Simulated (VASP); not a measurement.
# GeB16N16 in VASP: notebook, part 2 of 2

VASP 6.6.1. Earlier steps stand in the parts before.

**3. Single point, LDA**

Input file INCAR:

```
ALGO = Normal
EDIFF = 1E-6
ENCUT = 520
GGA_COMPAT = F
ISIF = 2
ISMEAR = 0
LASPH = T
LCHARG = F
LREAL = Auto
LWAVE = F
NBANDS = 93
NELM = 120
NELMDL = -8
PREC = Accurate
SIGMA = 0.05
```

Input file KPOINTS:

```
k-points
0
Gamma
  1 1 1
```

Input file POSCAR:

```
GeB16N16
1.0
   10.0400000000      0.0000000000      0.0000000000
   -5.0200000000      8.6948950000      0.0000000000
    0.0000000000      0.0000000000     13.0000000000
B N Ge
16 16 1
Direct
    0.0012645910     -0.0006230092      0.0751923846
    0.0010708234      0.2489747145      0.0814656923
    0.0008174540      0.5001211631      0.0733309231
    0.0009122665      0.7493870829      0.0716839231
    0.2513562908     -0.0005989722      0.0714481538
    0.2517454251      0.2485918461      0.0764349231
    0.2471832636      0.5016529814      0.0930056154
    0.2494845321      0.7490786260      0.0726198462
    0.5012764069     -0.0008049551      0.0752511538
    0.5016297215      0.2485373314      0.0722661538
    0.5032699628      0.4978108419      0.0833931538
    0.5024710824      0.7515750334      0.0794808462
    0.7515503740     -0.0003765428      0.0774671538
    0.7516597168      0.2493032981      0.0766962308
    0.7515154302      0.4991965975      0.0739868462
    0.7516327817      0.7488205435      0.0765305385
    0.1679077732      0.0825794906      0.0729377692
    0.1682037604      0.3315001504      0.0855642308
    0.1654131519      0.5843663437      0.0723756923
    0.1675448380      0.8333783214      0.0707544615
    0.4181157470      0.0818287052      0.0722131538
    0.4183778790      0.3307123318      0.0721799231
    0.4186829592      0.5820830499      0.0839903846
    0.4174273024      0.8318512184      0.0771053077
    0.6679314832      0.0822197393      0.0769153077
    0.6683184124      0.3320876215      0.0745190769
    0.6693786945      0.5828051978      0.0767413077
    0.6678778046      0.8324319040      0.0780280000
    0.9178087092      0.0825622391      0.0780853846
    0.9182717411      0.3325424861      0.0787493846
    0.9174095520      0.5829402195      0.0714773077
    0.9178805165      0.8330522680      0.0741101538
    0.3596024676      0.5112103136      0.2416927692
```

Potentials or basis: VASP PAW LDA potentials, release 64 (B, N, Ge_d).

On the command line:

```console
$ cat potpaw_LDA.64/B/POTCAR potpaw_LDA.64/N/POTCAR potpaw_LDA.64/Ge_d/POTCAR > POTCAR
$ mpirun -np 1 vasp_gam > vasp.out
```

OUTCAR:

```text
EDIFF = 1E-6
   ENCUT = 520
   ISIF = 2
   ISMEAR = 0
   LASPH = T
   LREAL = Auto
   NELM = 120
   NELMDL = -8
   PREC = Accurate

 ion  position               nearest neighbor table
   1  0.001  0.999  0.075-  32 1.45  17 1.45  29 1.45
   2  0.001  0.249  0.081-  30 1.45  29 1.45  18 1.45
   3  0.001  0.500  0.073-  19 1.43  31 1.45  30 1.46
   4  0.001  0.749  0.072-  31 1.45  20 1.45  32 1.45
   5  0.251  0.999  0.071-  20 1.44  17 1.45  21 1.45
   6  0.252  0.249  0.076-  17 1.44  22 1.45  18 1.45
   7  0.247  0.502  0.093-  19 1.46  18 1.48  23 1.50  33 2.22
   8  0.249  0.749  0.073-  19 1.43  20 1.45  24 1.46
   9  0.501  0.999  0.075-  21 1.44  25 1.45  24 1.46
  10  0.502  0.249  0.072-  22 1.44  21 1.45  26 1.45
  11  0.503  0.498  0.083-  27 1.45  22 1.46  23 1.47
  12  0.502  0.752  0.079-  24 1.44  28 1.44  23 1.47
  13  0.752  1.000  0.077-  25 1.45  29 1.45  28 1.45
  14  0.752  0.249  0.077-  26 1.44  30 1.45  25 1.45
  15  0.752  0.499  0.074-  27 1.44  31 1.44  26 1.45
  16  0.752  0.749  0.077-  27 1.44  32 1.45  28 1.46
  17  0.168  0.083  0.073-   6 1.44   5 1.45   1 1.45
  18  0.168  0.332  0.086-   6 1.45   2 1.45   7 1.48
[... 245 lines left out ...]

 k-point     1 :       0.0000    0.0000    0.0000
  band No.  band energies     occupation
      1     -26.9908      2.00000
      2     -26.9690      2.00000
      3     -26.6898      2.00000
      4     -26.6279      2.00000
      5     -26.5524      2.00000
      6     -21.3708      2.00000
[... 75 lines left out ...]
     82       1.8155      0.00000
     83       2.1136      0.00000
 [bands above 83 left out]

------------------------ aborting loop because EDIFF is reached ----------------------------------------

  FORCE on cell =-STRESS in cart. coord.  units (eV):
  Direction    XX          YY          ZZ          XY          YZ          ZX
  --------------------------------------------------------------------------------------
  -------------------------------------------------------------------------------------
  Total      -12.4206810    -14.4513422     -0.2344238     -1.0518037     -0.0063935     -0.0072076
  in kB      -17.5353559    -20.4022169     -0.3309565     -1.4849227     -0.0090262     -0.0101756
  external PRESSURE =     -12.7561764 kB  Pullay stress =       0.0000000 kB

 VOLUME and BASIS-vectors are now :
 -----------------------------------------------------------------------------
  energy-cutoff  :      520.00
  volume of cell :     1134.86
      direct lattice vectors                 reciprocal lattice vectors
    10.040000000  0.000000000  0.000000000     0.099601594  0.057505007  0.000000000
    -5.020000000  8.694895000  0.000000000     0.000000000  0.115010014  0.000000000
     0.000000000  0.000000000 13.000000000     0.000000000  0.000000000  0.076923077

 POSITION                                       TOTAL-FORCE (eV/Angst)
 -----------------------------------------------------------------------------------
     -5.00418      8.68948      0.97750        -0.003437     -0.002381     -0.003220
     -1.23910      2.16481      1.05905         0.009918      0.003954      0.002939
     -2.50240      4.34850      0.95330         0.003239      0.002206     -0.011857
     -3.75276      6.51584      0.93189         0.001075      0.001096     -0.002165
     -2.49338      8.68969      0.92883        -0.004447     -0.002057     -0.003007
      1.27959      2.16148      0.99365        -0.013949     -0.004227      0.002872
[... 25 lines left out ...]
      5.03360      7.24330      0.96343         0.000655     -0.003908      0.001419
      1.04413      4.44492      3.14201        -0.003993     -0.001567      0.039783
 -----------------------------------------------------------------------------------
    total drift:                               -0.004316      0.000631     -0.002261

  FREE ENERGIE OF THE ION-ELECTRON SYSTEM (eV)
  ---------------------------------------------------
  free  energy   TOTEN  =      -308.4689417548 eV

  energy  without entropy=     -308.4652034031  energy(sigma->0) =     -308.46707258
```

Wall time 5.5 min (1 thread of Intel Xeon 8481C, shared host); peak memory 0.76 GiB.

Results:

| Item | Value |
| --- | --- |
| Free energy | -308.4689 eV |
| Largest force | 0.040 eV/Å |

Forces on the atoms (eV/Å):
```
B   -0.003 -0.002 -0.003
B    0.010  0.004  0.003
B    0.003  0.002 -0.012
B    0.001  0.001 -0.002
B   -0.004 -0.002 -0.003
B   -0.014 -0.004  0.003
B    0.002  0.000  0.029
B   -0.001 -0.008 -0.012
B    0.001 -0.001  0.000
B    0.005 -0.001  0.003
B    0.013  0.001 -0.017
B    0.005 -0.006 -0.008
B    0.008  0.001 -0.002
B    0.005  0.000  0.000
B    0.005 -0.001  0.000
B   -0.004  0.003  0.003
N    0.008  0.000 -0.004
N   -0.001 -0.009 -0.007
N   -0.016  0.006 -0.007
N    0.002  0.002  0.002
N    0.001  0.002 -0.001
N   -0.001  0.012  0.006
N    0.019  0.002 -0.019
N    0.000  0.006  0.010
N   -0.008  0.002  0.001
N   -0.007  0.002 -0.001
N   -0.003 -0.006 -0.008
N   -0.004  0.004  0.002
N   -0.006 -0.001  0.000
N   -0.009 -0.004  0.003
N   -0.003  0.001 -0.001
N    0.001 -0.004  0.001
Ge  -0.004 -0.002  0.040
```

Caveat: the k points lie up to 0.72 Å⁻¹ apart; there is no dipole correction, which matters where the two faces differ.

**4. Single point, LDA**

Input file INCAR:

```
PREC = Accurate
ENCUT = 520
EDIFF = 1E-6
ISMEAR = 0
SIGMA = 0.05
LREAL = Auto
LASPH = T
NELM = 120
ALGO = Normal
ISIF = 2
LWAVE = F
LCHARG = F
NBANDS = 93
GGA_COMPAT = F
NELMDL = -8
```

Input file KPOINTS:

```
Automatic mesh
0
Gamma
  1 1 1
```

Input file POSCAR:

```
GeB16N16
1.0
   10.0400000000      0.0000000000      0.0000000000
   -5.0200000000      8.6948950000      0.0000000000
    0.0000000000      0.0000000000     13.0000000000
B N Ge
16 16 1
Direct
    0.0018330354     -0.0007914989      0.0775393077
   -0.0003727073      0.2483300833      0.0812194615
    0.0011732637      0.5010070852      0.0709803077
    0.0010918684      0.7497211870      0.0713825385
    0.2516029778     -0.0007316937      0.0733930000
    0.2535561423      0.2481013284      0.0809381538
    0.2471736298      0.5036532356      0.0927700000
    0.2501411286      0.7497822573      0.0719223846
    0.5013197548     -0.0013584983      0.0765800769
    0.5021991599      0.2486431406      0.0698101538
    0.5019095065      0.4976502879      0.0772465385
    0.5014860552      0.7493229073      0.0841313846
    0.7510251218     -0.0010583222      0.0787556154
    0.7516926452      0.2492372823      0.0752273077
    0.7511461485      0.4990381137      0.0711937692
    0.7511762800      0.7490565441      0.0768234615
    0.1681851584      0.0818404363      0.0769990000
    0.1690509817      0.3317240749      0.0856494615
    0.1656885626      0.5854452526      0.0690461538
    0.1675889712      0.8334357114      0.0707633077
    0.4185703042      0.0818350308      0.0730660769
    0.4200727852      0.3315336183      0.0680351538
    0.4184045289      0.5808564681      0.0891346154
    0.4177723110      0.8316547813      0.0793770000
    0.6683651865      0.0823741977      0.0773883846
    0.6689886227      0.3322607116      0.0712286154
    0.6679494739      0.5824039278      0.0741032308
    0.6676905407      0.8322934320      0.0802423077
    0.9181380121      0.0826576974      0.0793308462
    0.9189951649      0.3331590548      0.0773766154
    0.9170650690      0.5831281459      0.0699170000
    0.9175434420      0.8328564060      0.0749620769
    0.2630200543      0.4179857261      0.2411597692
```

Potentials or basis: VASP PAW LDA potentials, release 64 (B, N, Ge_d).

On the command line:

```console
$ cat potpaw_LDA.64/B/POTCAR potpaw_LDA.64/N/POTCAR potpaw_LDA.64/Ge_d/POTCAR > POTCAR
$ mpirun -np 1 vasp_gam > vasp.out
```

OUTCAR:

```text
PREC = Accurate
   ENCUT = 520
   EDIFF = 1E-6
   ISMEAR = 0
   LREAL = Auto
   LASPH = T
   NELM = 120
   ISIF = 2
   NELMDL = -8

 ion  position               nearest neighbor table
   1  0.002  0.999  0.078-  17 1.45  32 1.45  29 1.45
   2  1.000  0.248  0.081-  30 1.44  29 1.44  18 1.47
   3  0.001  0.501  0.071-  19 1.43  31 1.45  30 1.46
   4  0.001  0.750  0.071-  20 1.45  31 1.45  32 1.45
   5  0.252  0.999  0.073-  20 1.44  17 1.44  21 1.45
   6  0.254  0.248  0.081-  17 1.45  22 1.46  18 1.46
   7  0.247  0.504  0.093-  19 1.45  23 1.49  18 1.50  33 2.15
   8  0.250  0.750  0.072-  19 1.43  20 1.45  24 1.46
   9  0.501  0.999  0.077-  21 1.44  24 1.45  25 1.45
  10  0.502  0.249  0.070-  22 1.43  26 1.45  21 1.45
  11  0.502  0.498  0.077-  27 1.44  22 1.45  23 1.46
  12  0.501  0.749  0.084-  24 1.45  28 1.45  23 1.47
  13  0.751  0.999  0.079-  25 1.44  28 1.45  29 1.45
  14  0.752  0.249  0.075-  26 1.44  25 1.45  30 1.45
  15  0.751  0.499  0.071-  31 1.44  27 1.45  26 1.45
  16  0.751  0.749  0.077-  32 1.45  27 1.45  28 1.45
  17  0.168  0.082  0.077-   5 1.44   1 1.45   6 1.45
  18  0.169  0.332  0.086-   6 1.46   2 1.47   7 1.50  33 2.22
[... 245 lines left out ...]

 k-point     1 :       0.0000    0.0000    0.0000
  band No.  band energies     occupation
      1     -26.8813      2.00000
      2     -26.8680      2.00000
      3     -26.5775      2.00000
      4     -26.5385      2.00000
      5     -26.4479      2.00000
      6     -21.3695      2.00000
[... 75 lines left out ...]
     82       1.7909      0.00000
     83       2.1562      0.00000
 [bands above 83 left out]

------------------------ aborting loop because EDIFF is reached ----------------------------------------

  FORCE on cell =-STRESS in cart. coord.  units (eV):
  Direction    XX          YY          ZZ          XY          YZ          ZX
  --------------------------------------------------------------------------------------
  -------------------------------------------------------------------------------------
  Total      -12.9911585    -15.0277363     -0.2512384     -1.9020060      0.1078299      0.0352791
  in kB      -18.3407485    -21.2159626     -0.3546951     -2.6852273      0.1522328      0.0498065
  external PRESSURE =     -13.3038021 kB  Pullay stress =       0.0000000 kB

 VOLUME and BASIS-vectors are now :
 -----------------------------------------------------------------------------
  energy-cutoff  :      520.00
  volume of cell :     1134.86
      direct lattice vectors                 reciprocal lattice vectors
    10.040000000  0.000000000  0.000000000     0.099601594  0.057505007  0.000000000
    -5.020000000  8.694895000  0.000000000     0.000000000  0.115010014  0.000000000
     0.000000000  0.000000000 13.000000000     0.000000000  0.000000000  0.076923077

 POSITION                                       TOTAL-FORCE (eV/Angst)
 -----------------------------------------------------------------------------------
     -4.99762      8.68801      1.00801        -0.005926     -0.004730      0.001311
      8.78964      2.15920      1.05585         0.014078      0.006654     -0.000518
     -2.50328      4.35620      0.92274        -0.001903     -0.004178     -0.007767
     -3.75264      6.51875      0.92797        -0.004538     -0.004210     -0.003075
     -2.49023      8.68853      0.95411         0.002501     -0.004379     -0.003176
      1.30024      2.15721      1.05220         0.002271     -0.006824     -0.018039
[... 25 lines left out ...]
      5.03120      7.24160      0.97451         0.005709      0.000711      0.003213
      0.54243      3.63434      3.13508         0.016524      0.050054      0.029904
 -----------------------------------------------------------------------------------
    total drift:                               -0.009642      0.001509      0.003307

  FREE ENERGIE OF THE ION-ELECTRON SYSTEM (eV)
  ---------------------------------------------------
  free  energy   TOTEN  =      -308.4817938500 eV

  energy  without entropy=     -308.4817938500  energy(sigma->0) =     -308.48179385
```

stdout:

```text
POSCAR found type information on POSCAR B N Ge
 POSCAR found :  3 types and      33 ions
 scaLAPACK will be used
 LDA part: xc-table for (Slater(with rela. corr.)+CA(PZ))
 , standard interpolation
 POSCAR, INCAR and KPOINTS ok, starting setup
 FFT: planning ... GRIDC
 FFT: planning ... GRID_SOFT
 FFT: planning ... GRID
 WAVECAR not read
 entering main loop
```

It took 7.7 min on 1 thread of Intel Xeon 8481C, shared host; peak memory 0.76 GiB.

What came out:

| Quantity | Value |
| --- | --- |
| Free energy | -308.4818 eV |
| Largest force | 0.061 eV/Å |

Forces in eV/Å, atoms in the order of the input:
```
B   -0.006 -0.005  0.001
B    0.014  0.007 -0.001
B   -0.002 -0.004 -0.008
B   -0.005 -0.004 -0.003
B    0.003 -0.004 -0.003
B    0.002 -0.007 -0.018
B    0.001 -0.004  0.001
B    0.001  0.000 -0.007
B    0.005 -0.003  0.001
B    0.004  0.000 -0.012
B   -0.002  0.004  0.000
B   -0.001 -0.009  0.013
B    0.002 -0.003  0.002
B    0.005  0.000  0.001
B   -0.003  0.004 -0.003
B   -0.002 -0.005  0.005
N    0.001  0.011 -0.003
N   -0.005 -0.003  0.015
N    0.007 -0.008 -0.014
N   -0.001 -0.001 -0.004
N   -0.005  0.001 -0.004
N   -0.008 -0.011 -0.013
N   -0.008  0.003  0.005
N   -0.003  0.000  0.004
N   -0.004 -0.001  0.001
N   -0.003 -0.003 -0.002
N    0.004 -0.006  0.003
N   -0.004  0.003  0.005
N   -0.007  0.002  0.005
N   -0.004 -0.004  0.003
N    0.002  0.000 -0.003
N    0.006  0.001  0.003
Ge   0.017  0.050  0.030
```

Caveat: the k points lie up to 0.72 Å⁻¹ apart; there is no dipole correction, which matters where the two faces differ.

**5. Summary**

```tsv
cell	largest force (eV/Å)
as given, atomic positions A	0.16
as given, atomic positions B	0.04
as given, atomic positions C	0.06
```

Alike in all rows: task single point; level LDA; potentials or basis VASP PAW LDA potentials, release 64 (B, N, Ge_d); no spin polarisation; k mesh 1 × 1 × 1; cutoff (eV) 520; smearing gaussian 0.05 eV.

Caveats: all runs use coarse meshes; there is no dipole correction, which matters where the two faces differ.

Total energies depend on the potentials used, so only differences within one code and one set of settings carry meaning.
